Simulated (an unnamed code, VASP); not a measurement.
# Two plane-wave programs on InP

```
CELL_PARAMETERS angstrom
0.00000 2.94500 2.94500
2.94500 0.00000 2.94500
2.94500 2.94500 0.00000
ATOMIC_POSITIONS crystal
In 0.00000 0.00000 0.00000
P 0.25000 0.25000 0.25000
```

Alike in both runs: task relaxation of cell and atoms; functional PBE; dispersion D3(BJ); k mesh 8 × 8 × 8; occupations gaussian, width 0.02 eV; no spin polarisation.

|  | VASP | unnamed code |
| --- | --- | --- |
| version | VASP 6.6.1 | unnamed code |
| potentials or method | VASP PAW PBE potentials, release 64 (In_d, P) | scalar-relativistic, plane waves, PAW |
| plane-wave cutoff (eV) | 500 | 420 |
| valence electrons in the cell | 18 | 18 |

```csv
,VASP,unnamed code,unnamed code less VASP
"gap on the k mesh at the Fermi level, each at its own relaxed structure (eV)",0.63,0.62,-0.005
relaxed volume (Å³/atom),25.57,25.60,+0.033
relaxed length of the cell vector where the two differ most in proportion (Å),4.166,4.168,+0.0018
```

How long it took:

- unnamed code: 1.1 s of wall time on 8 threads of an AMD EPYC 7R43 (Zen 3), started by `dft run input.yaml --threads 8 --pin off --max-ram 24576MiB --backend cpu --events-out ev --progress --plain --runs-dir out`.

Each time is that of a single run on a shared host, so it is rough. The unnamed code's time covers its whole relaxation, of 3 steps. The unnamed code was a development build. These times show the scale of the cost.
